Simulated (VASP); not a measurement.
# Rh (R-3m) in VASP: notebook

The runs below take Rh through single point, with PBEsol.

Program: VASP 6.6.1. These are calculated values, not measurements. Logs are shortened: lines on timing, memory, paths and dates and some standing lists are left out, and cuts for length are marked.

## (1) The cell of the first run

It takes space group R-3m (No. 166, trigonal). The conventional cell has a = 2.680 Å, b = 2.680 Å, c = 19.587 Å, α = 90.00°, β = 90.00°, γ = 120.00°. Rh (site symmetry -3m) has 12 Rh at 2.66 to 2.68 Å within 3.5 Å. Within 3.5 Å of Rh (site symmetry 3m) lie 12 Rh at 2.66 to 2.68 Å.

## (2) Single point, PBEsol

Input file INCAR:

```
  PREC = Accurate
  ENCUT = 520
  EDIFF = 1E-7
  ISMEAR = 0
  SIGMA = 0.1
  LREAL = False
  LASPH = True
  NELM = 60
  ALGO = Normal
  ISIF = 2
  LWAVE = False
  LCHARG = False
  GGA = PS
  NBANDS = 30
```

Input file KPOINTS:

```
regular mesh
0
Gamma
  9 9 9
```

Input file POSCAR:

```
Rh
1.0
    1.3401020289      0.7737082671      6.5289466449
   -1.3401020289      0.7737082671      6.5289466449
    0.0000000000     -1.5474165343      6.5289466449
Rh
3
Direct
    0.0000000000      0.0000000000      0.0000000000
    0.2226057848      0.2226057848      0.2226057848
    0.7773942152      0.7773942152      0.7773942152
```

Potentials or basis: VASP PAW PBE potentials, release 64 (Rh_pv).

Command:

```
$ cat potpaw_PBE.64/Rh_pv/POTCAR > POTCAR
$ mpirun -np 1 vasp_std > vasp.out
```

OUTCAR:

```text
PREC = Accurate
   ENCUT = 520
   EDIFF = 1E-7
   ISMEAR = 0
   LREAL = False
   LASPH = True
   NELM = 60
   ISIF = 2
   GGA = PS

 ion  position               nearest neighbor table
   1  0.000  0.000  0.000-   3 2.66   3 2.66   2 2.66   2 2.66   3 2.66   2 2.66
   2  0.223  0.223  0.223-   1 2.66   1 2.66   1 2.66   3 2.68   3 2.68   3 2.68
   3  0.777  0.777  0.777-   1 2.66   1 2.66   1 2.66   2 2.68   2 2.68   2 2.68

  LATTYP: Found a trigonal (rhomboedric) cell.
 ALAT       =     6.7098168546
 COS(alpha) =     0.9202217707

  Lattice vectors:

 A1 = (   1.3401020289,   0.7737082671,   6.5289466449)
 A2 = (  -1.3401020289,   0.7737082671,   6.5289466449)
 A3 = (   0.0000000000,  -1.5474165343,   6.5289466449)

Analysis of symmetry for initial positions (statically):
=====================================================================
 Subroutine PRICEL returns:
 Original cell was already a primitive cell.

 Routine SETGRP: Setting up the symmetry group for a
 trigonal (rhombohedral) supercell.

 Subroutine GETGRP returns: Found 12 space group operations
 (whereof 12 operations were pure point group operations)
 out of a pool of 12 trial point group operations.

The static configuration has the point symmetry D_3d.

Analysis of symmetry for dynamics (positions and initial velocities):
=====================================================================
 Subroutine PRICEL returns:
 Original cell was already a primitive cell.

 Routine SETGRP: Setting up the symmetry group for a
 trigonal (rhombohedral) supercell.

 Subroutine GETGRP returns: Found 12 space group operations
 (whereof 12 operations were pure point group operations)
 out of a pool of 12 trial point group operations.

The dynamic configuration has the point symmetry D_3d.

 Subroutine INISYM returns: Found 12 space group operations
 (whereof 12 operations are pure point group operations),
 and found     1 'primitive' translations

----------------------------------------------------------------------------------------

                                     Primitive cell

  volume of cell :      40.6172

  direct lattice vectors                    reciprocal lattice vectors
     1.340102029  0.773708267  6.528946645     0.373105920  0.215412803  0.051054688
    -1.340102029  0.773708267  6.528946645    -0.373105920  0.215412803  0.051054688
     0.000000000 -1.547416534  6.528946645     0.000000000 -0.430825606  0.051054688

  length of vectors
     6.709816855  6.709816855  6.709816855     0.433840160  0.433840160  0.433840160

  position of ions in fractional coordinates (direct lattice)
     0.000000000  0.000000000  0.000000000
     0.222605785  0.222605785  0.222605785
     0.777394215  0.777394215  0.777394215

  ion indices of the primitive-cell ions
   primitive index   ion index
                 1           1
                 2           2
                 3           3

----------------------------------------------------------------------------------------

 KPOINTS: regular mesh

Automatic generation of k-mesh.
 Grid dimensions read from file:
 generate k-points for:    9    9    9

 Generating k-lattice:

  Cartesian coordinates                     Fractional coordinates (reciprocal lattice)
     0.041456213  0.023934756  0.005672743     0.111111111 -0.000000000  0.000000000
    -0.041456213  0.023934756  0.005672743    -0.000000000  0.111111111  0.000000000
     0.000000000 -0.047869512  0.005672743     0.000000000  0.000000000  0.111111111

  Length of vectors
     0.048204462  0.048204462  0.048204462

  Shift w.r.t. Gamma in fractional coordinates (k-lattice)
     0.000000000  0.000000000  0.000000000

 Subroutine IBZKPT returns following result:
 ===========================================

 Found     85 irreducible k-points:

 Following reciprocal coordinates:
            Coordinates               Weight
  0.000000  0.000000  0.000000      1.000000
  0.111111 -0.000000 -0.000000      6.000000
  0.222222  0.000000  0.000000      6.000000
  0.333333  0.000000  0.000000      6.000000
  0.444444  0.000000  0.000000      6.000000
  0.111111  0.111111 -0.000000      6.000000
[... 16 lines left out ...]
 -0.333333  0.333333  0.000000      6.000000
  0.444444  0.444444  0.000000      6.000000
 [... further k-points ...]
   k-points           NKPTS =     85   k-points in BZ     NKDIM =     85   number of bands    NBANDS=     30
   number of dos      NEDOS =    301   number of ions     NIONS =      3
   total plane-waves  NPLWV = 125000
   dimension x,y,z NGX =    50 NGY =   50 NGZ =   50
   dimension x,y,z NGXF=   100 NGYF=  100 NGZF=  100
   ions per type =               3
   NGX,Y,Z   is equivalent  to a cutoff of  12.39, 12.39, 12.39 a.u.
   NGXF,Y,Z  is equivalent  to a cutoff of  24.78, 24.78, 24.78 a.u.
 SYSTEM =  unknown system
   PREC   = accura    normal or accurate (medium, high low for compatibility)
   ISTART =      0    job   : 0-new  1-cont  2-samecut
   ICHARG =      2    charge: 1-file 2-atom 10-const
   ISPIN  =      1    spin polarized calculation?
   LNONCOLLINEAR =      F non collinear calculations
   LSORBIT =      F    spin-orbit coupling
   LASPH  =      T    aspherical Exc in radial PAW
   ENCUT  =  520.0 eV  38.22 Ry    6.18 a.u.  12.48 12.48 12.48*2*pi/ulx,y,z
   NELM   =     60;   NELMIN=  2; NELMDL= -5     # of ELM steps
   EDIFF  = 0.1E-06   stopping-criterion for ELM
   LREAL  =      F    real-space projection
   EDIFFG = 0.1E-05   stopping-criterion for IOM
   NSW    =      0    number of steps for IOM
   IBRION =     -1    ionic relax: 0-MD 1-quasi-New 2-CG
   NFREE  =      0    steps in history (QN), initial steepest desc. (CG)
   ISIF   =      2    stress and relaxation
   ISYM   =      2    0-nonsym 1-usesym 2-fastsym
   POTIM  = 0.5000    time-step for ionic-motion
   TEBEG  =    0.0;   TEEND  =   0.0 temperature during run
   PSTRESS=    0.0 pullay stress
   NELECT =      45.0000    total number of electrons
   NUPDOWN=      -1.0000    fix difference up-down
   EMIN   =  10.00;   EMAX   =-10.00  energy-range for DOS
   EFERMI =   0.00;   METHOD = LEGACY
   ISMEAR =     0;   SIGMA  =   0.10  broadening in eV -4-tet -1-fermi 0-gaus
   EFERMI_NEDOS =   21; number of points for ismear=-14 and -15
   IALGO  =     38    algorithm
   IMIX   =      4    mixing-type and parameters
     AMIX     =   0.40;   BMIX     =  1.00
     AMIX_MAG =   1.60;   BMIX_MAG =  1.00
  volume/ion in A,a.u.               =      13.54        91.37
  Fermi-wavevector in a.u.,A,eV,Ry     =   1.693984  3.201165 39.043008  2.869580
  Thomas-Fermi vector in A             =   2.775291
   LORBIT       =      0    0 simple, 1 ext, 2 COOP (PROOUT), +10 PAW based schemes
   GGA     = PS    functional components
   LHFCALC =     F    Hartree Fock is set to
   AEXX    =    0.0000 exact exchange contribution
   IVDW    =     0    specifies the selected vdW correction
   LEPSILON=     F    determine dielectric tensor
   LRPA    =     F    only Hartree local field effects (RPA)
 non-spin polarized calculation
 Gauss-broadening in eV      SIGMA  =   0.10
  energy-cutoff  :      520.00
  volume of cell :       40.62
 maximum number of plane-waves:      1111
 NGX is ok and might be reduce to    50
   NGX = 25   NGY = 25   NGZ = 25

 number of electron      45.0000000 magnetization

 Free energy of the ion-electron system (eV)
  ---------------------------------------------------
  ext. energy  EPLUGINS =         0.00000000
  ---------------------------------------------------
  free energy    TOTEN  =       -24.34345913 eV

  energy without entropy =      -24.32307441  energy(sigma->0) =      -24.33326677

 E-fermi :  12.0526     XC(G=0): -14.3169

 val. band max:       12.0515662528   @ k =   0.4444   0.2222   0.2222
 cond. band min:      12.0568350063   @ k =  -0.2222   0.4444   0.2222
 fundamental gap:      0.0052687535
 Fermi energy:        12.0525701239

 k-point     1 :       0.0000    0.0000    0.0000
  band No.  band energies     occupation
      1     -34.9496      2.00000
      2     -34.8899      2.00000
      3     -34.4022      2.00000
      4     -34.4022      2.00000
      5     -34.3844      2.00000
      6     -34.3844      2.00000
[... 22 lines left out ...]
     29      24.9445      0.00000
     30      27.8859      0.00000

 k-point     2 :       0.1111   -0.0000   -0.0000
  band No.  band energies     occupation
      1     -34.9453      2.00000
      2     -34.8720      2.00000
      3     -34.4673      2.00000
      4     -34.4368      2.00000
      5     -34.4221      2.00000
      6     -34.4028      2.00000
[... 22 lines left out ...]
     29      25.3519      0.00000
     30      28.4065      0.00000

 k-point     3 :       0.2222    0.0000    0.0000
  band No.  band energies     occupation
      1     -34.9319      2.00000
      2     -34.8622      2.00000
      3     -34.6253      2.00000
      4     -34.5618      2.00000
      5     -34.5384      2.00000
      6     -34.4705      2.00000
[... 22 lines left out ...]
     29      26.0903      0.00000
     30      27.0230      0.00000

 k-point     4 :       0.3333    0.0000    0.0000
  band No.  band energies     occupation
      1     -34.9709      2.00000
      2     -34.9237      2.00000
      3     -34.8032      2.00000
      4     -34.6859      2.00000
      5     -34.5873      2.00000
      6     -34.5232      2.00000
[... 22 lines left out ...]
     29      24.3633      0.00000
     30      25.9451      0.00000

 k-point     5 :       0.4444    0.0000    0.0000
  band No.  band energies     occupation
      1     -35.0541      2.00000
      2     -35.0013      2.00000
      3     -34.9301      2.00000
      4     -34.6611      2.00000
      5     -34.6052      2.00000
      6     -34.5563      2.00000
[... 22 lines left out ...]
     29      22.2349      0.00000
     30      23.7521      0.00000
[... 526 lines left out ...]
     29      22.6338      0.00000
     30      24.1560      0.00000

 k-point    22 :      -0.4444    0.3333   -0.0000
  band No.  band energies     occupation
      1     -34.9837      2.00000
      2     -34.9134      2.00000
      3     -34.8930      2.00000
      4     -34.7190      2.00000
      5     -34.6851      2.00000
      6     -34.6426      2.00000
[... 22 lines left out ...]
     29      21.8419      0.00000
     30      22.6634      0.00000

 k-point    23 :      -0.3333    0.3333    0.0000
  band No.  band energies     occupation
      1     -34.9260      2.00000
      2     -34.8976      2.00000
      3     -34.8466      2.00000
      4     -34.8208      2.00000
      5     -34.7504      2.00000
      6     -34.6930      2.00000
[... 22 lines left out ...]
     29      21.4547      0.00000
     30      23.3021      0.00000

 k-point    24 :       0.4444    0.4444    0.0000
  band No.  band energies     occupation
      1     -35.0599      2.00000
      2     -34.9841      2.00000
      3     -34.9339      2.00000
      4     -34.7131      2.00000
      5     -34.5918      2.00000
      6     -34.5267      2.00000
[... 22 lines left out ...]
     29      21.8976      0.00000
     30      23.8697      0.00000

 [... further k-points ...]
[... 5 lines left out ...]
  --------------------------------------------------------------------------------------
  -------------------------------------------------------------------------------------
  Total       -0.0519657     -0.0519657     -0.0293942      0.0000000      0.0000000      0.0000000
  in kB       -2.0498290     -2.0498290     -1.1594800      0.0000000      0.0000000      0.0000000
  external PRESSURE =      -1.7530460 kB  Pullay stress =       0.0000000 kB

 VOLUME and BASIS-vectors are now :
 -----------------------------------------------------------------------------
  energy-cutoff  :      520.00
  volume of cell :       40.62
      direct lattice vectors                 reciprocal lattice vectors
     1.340102029  0.773708267  6.528946645     0.373105920  0.215412803  0.051054688
    -1.340102029  0.773708267  6.528946645    -0.373105920  0.215412803  0.051054688
     0.000000000 -1.547416534  6.528946645     0.000000000 -0.430825606  0.051054688

 POSITION                                       TOTAL-FORCE (eV/Angst)
 -----------------------------------------------------------------------------------
      0.00000      0.00000      0.00000         0.000000     -0.000000     -0.000000
      0.00000     -0.00000      4.36014         0.000000     -0.000000      0.001831
      0.00000     -0.00000     15.22670         0.000000      0.000000     -0.001831
 -----------------------------------------------------------------------------------
    total drift:                                0.000000      0.000000     -0.000000

  FREE ENERGIE OF THE ION-ELECTRON SYSTEM (eV)
  ---------------------------------------------------
  free  energy   TOTEN  =       -24.3434591324 eV

  energy  without entropy=      -24.3230744149  energy(sigma->0) =      -24.33326677
```

It took 3 min on 1 thread of Intel Xeon 6975P-C (Granite Rapids), shared host; peak memory 0.36 GiB.

Results:

```
Free energy : -24.3435 eV
Pressure    : -0.2 GPa
```

Caveat: the PAW data sets were made with another functional, which shifts forces and pressure a little.

## (3) Single point, PBEsol

Input file INCAR:

```
SYSTEM = Rh
  PREC = Accurate
  ENCUT = 520
  EDIFF = 1E-6
  ISMEAR = 0
  SIGMA = 0.1
  LREAL = .False.
  LASPH = .True.
  NELM = 80
  ALGO = Fast
  ISIF = 2
  LWAVE = .False.
  LCHARG = .False.
  GGA = PS
  NBANDS = 30
  LUSENCCL = .False.
```

Input file KPOINTS:

```
Automatic mesh
0
Gamma
  21 21 21
  0 0 0
```

Input file POSCAR:

```
Rh
1.0
    1.3382843985      0.7726588577      6.5456454582
   -1.3382843985      0.7726588577      6.5456454582
    0.0000000000     -1.5453177155      6.5456454582
Rh
3
Direct
    0.0000000000      0.0000000000      0.0000000000
    0.2227469976      0.2227469976      0.2227469976
    0.7772530024      0.7772530024      0.7772530024
```

Potentials or basis: VASP PAW PBE potentials, release 64 (Rh_pv).

Command:

```
$ cat potpaw_PBE.64/Rh_pv/POTCAR > POTCAR
$ mpirun -np 1 vasp_std > vasp.out
```

Run time: 27 min. Hardware: 1 × NVIDIA H100 80GB with 1 thread of Intel Xeon Platinum 8481C at 2.70GHz (Sapphire Rapids), shared host; peak memory 1.9 GiB.

Results (log left out):

```
Free energy : -24.3388 eV
Pressure    : -0.2 GPa
```

Levels at points of the mesh, in eV from the Fermi level:
| k point | band 19 | band 20 | band 21 | band 22 | band 23 | band 24 | band 25 | band 26 |
| --- | --- | --- | --- | --- | --- | --- | --- | --- |
| (0.00, 0.00, 0.00) | -2.79 | -2.14 | -2.08 | -1.54 | -1.54 | -0.26 | -0.26 | 0.06 |

Caveat: the PAW data sets were made with another functional, which shifts forces and pressure a little.

## (4) Single point, PBEsol

Input file INCAR:

```
PREC = Accurate
ENCUT = 500
EDIFF = 1E-6
ISMEAR = 0
SIGMA = 0.1
LREAL = False
LASPH = True
NELM = 120
ALGO = Normal
ISIF = 2
LWAVE = False
LCHARG = True
GGA = PS
LELF = True
LVHAR = True
NBANDS = 14
GGA_COMPAT = False
```

Input file KPOINTS:

```
Automatic mesh
0
Gamma
  9 9 9
```

Input file POSCAR:

```
Rh
1.0
    1.4365265516      0.8293789913      1.8550285964
   -1.4365265516      0.8293789913      1.8550285964
    0.0000000000     -1.6587579825      1.8550285964
Rh
1
Direct
    0.0000000000      0.0000000000      0.0000000000
```

Command:

```
$ cat potpaw_PBE.64/Rh_pv/POTCAR > POTCAR
$ mpirun -np 1 vasp_std > vasp.out
```

It took 5.3 s on 1 thread of Intel Xeon 6975P-C (Granite Rapids), shared host; peak memory 0.11 GiB.

The run converged. Its results:

| Item | Value |
| --- | --- |
| Free energy | -7.4984 eV |
| Pressure | 24.9 GPa |

Stress tensor (GPa, compression positive):
```
-2.26  0.00  0.00
 0.00 -2.26  0.00
 0.00  0.00 79.16
```

Levels at points of the mesh, in eV from the Fermi level:
| k point | band 4 | band 5 | band 6 | band 7 | band 8 | band 9 | band 10 | band 11 | band 12 | band 13 |
| --- | --- | --- | --- | --- | --- | --- | --- | --- | --- | --- |
| (0.00, 0.00, 0.00) | -8.08 | -4.62 | -4.62 | -0.90 | -0.18 | -0.18 | 15.96 | 19.98 | 19.98 | 20.63 |

Caveat: the PAW data sets were made with another functional, which shifts forces and pressure a little.

## (5) The runs side by side

| cell | k mesh | cutoff (eV) | gap on the mesh (eV) | pressure (GPa) |
| --- | --- | --- | --- | --- |
| a = 6.710 Å, angles 23.0°, 3 atoms | 9 × 9 × 9 | 520 | none | -0.2 |
| a = 6.726 Å, angles 23.0°, 3 atoms | 21 × 21 × 21 | 520 | none | -0.2 |
| a = 2.488 Å, angles 70.5°, 1 atom | 9 × 9 × 9 | 500 | none | 24.9 |

Alike in all rows: task single point; level PBEsol; potentials or basis VASP PAW PBE potentials, release 64 (Rh_pv); no spin polarisation; smearing gaussian 0.1 eV.

Caveats: the PAW data sets were made with another functional, which shifts forces and pressure a little.

Absolute energies hang on the potentials; compare differences alone.
